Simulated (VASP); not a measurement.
Write the native input for VASP 6.6.1 that does the following.

* Task: single point
* Functional: PBE
* Potentials or basis: VASP PAW PBE potentials, release 64 (Bi_d, O)
* Cutoff: 600 eV
* k mesh: 5 × 5 × 5
* Occupations: gaussian, width 0.2 eV
* Spin: no spin polarisation
* Dipole correction: no
* Further INCAR settings: ALGO = Normal; EDIFF = 1e-06; NBANDS = 28

The structure of BiO4 lies in POSCAR:

```
BiO4
1.0
   -2.5514816278      2.5514816278      2.5514816278
    2.5514816278     -2.5514816278      2.5514816278
    2.5514816278      2.5514816278     -2.5514816278
Bi O
1 4
Direct
    0.0000000000      0.0000000000      0.0000000000
    0.4981810070      0.4981810070      0.4981810070
    0.0000000000      0.5018189930      0.0000000000
    0.0000000000      0.0000000000      0.5018189930
    0.5018189930      0.0000000000      0.0000000000
```

These files were run (other wordings do the same):

INCAR

```
  ALGO = Normal
  EDIFF = 1E-6
  ENCUT = 600
  GGA = PE
  GGA_COMPAT = F
  ISIF = 2
  ISMEAR = 0
  LASPH = T
  LCHARG = T
  LELF = T
  LREAL = F
  LVHAR = T
  LWAVE = F
  NBANDS = 28
  NELM = 120
  PREC = Accurate
  SIGMA = 0.2
```

KPOINTS

```
k-points
0
Gamma
  5 5 5
```

Potentials or basis: VASP PAW PBE potentials, release 64 (Bi_d, O).

Launch:

```bash
$ cat potpaw_PBE.64/Bi_d/POTCAR potpaw_PBE.64/O/POTCAR > POTCAR
$ mpirun -np 1 vasp_std > vasp.out
```

It gave:

```
Pressure               : 0.5 GPa
Largest force          : 0.025 eV/Å
Band gap on the k mesh : zero (an odd number of electrons rules out a gap without spin polarisation)
```

Caveat: spin-orbit coupling is left out, which moves the levels of the heavy elements; an odd number of electrons without spin polarisation forces a metal; a magnetic or distorted state may lie lower.

Run time: 22 s on 1 thread of Intel Xeon 8481C, with other jobs on the host, peak memory 0.21 GiB.
